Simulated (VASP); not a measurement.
A run of VASP 6.6.1 is set up as follows.

File INCAR:

```
SYSTEM = Cu
PREC     = Accurate       ! precision mode
ENCUT    = 600            ! plane-wave cutoff, eV
EDIFF    = 1E-7           ! SCF threshold, eV
ISMEAR   = 0              ! smearing method
SIGMA    = 0.1            ! smearing width, eV
LREAL    = .FALSE.        ! projectors in reciprocal space
LASPH    = .TRUE.         ! aspherical terms in the spheres
NELM     = 120            ! most SCF steps
ALGO     = Normal         ! electronic algorithm
ISIF     = 3              ! what is computed and relaxed
LWAVE    = .FALSE.        ! write WAVECAR
LCHARG   = .FALSE.        ! write CHGCAR
GGA      = CA             ! functional
IBRION   = 2              ! ionic algorithm
NSW      = 100            ! ionic steps
EDIFFG   = -0.002         ! ionic threshold
GGA_COMPAT= .FALSE.      
NELMIN   = 4
```

Contents of KPOINTS:

```
Automatic mesh
0
G
  20 20 20
  0 0 0
```

The input POSCAR:

```
Cu
1.0
    0.0000000000      1.7909550000      1.7909550000
    1.7909550000      0.0000000000      1.7909550000
    1.7909550000      1.7909550000      0.0000000000
Cu
1
Direct
    0.0000000000      0.0000000000      0.0000000000
```

Potentials or basis: VASP PAW LDA potentials, release 64 (Cu).

Run with:

```console
$ cat potpaw_LDA.64/Cu/POTCAR > POTCAR
$ mpirun -np 1 vasp_std > vasp.out
```

**Question.** What does it give for the relaxed cell?

**Answer.** a = 2.492 Å, b = 2.492 Å, c = 2.492 Å, α = 60.00°, β = 60.00°, γ = 60.00°.

**Question.** Predict the band gap on the k mesh.

**Answer.** Zero (an odd number of electrons rules out a gap without spin polarisation).

Step by step:
```csv
step,energy change (eV),largest force (eV/Å),pressure (GPa),volume (Å³)
1,0.0000,0.0000,-7.99,11.49
2,-0.0064,0.0000,7.05,10.56
3,-0.0144,0.0000,-0.03,10.94
4,-0.0144,0.0000,0.14,10.93
5,-0.0144,0.0000,-0.05,10.94
6,-0.0144,0.0000,-0.02,10.94
```

LDA usually gives volumes a few per cent too small. Zero-point motion and thermal expansion aren't in these numbers.

The LDA cell relaxation behind this took 78 s on one MPI rank of Intel Xeon 8481C. The host was shared with other jobs.
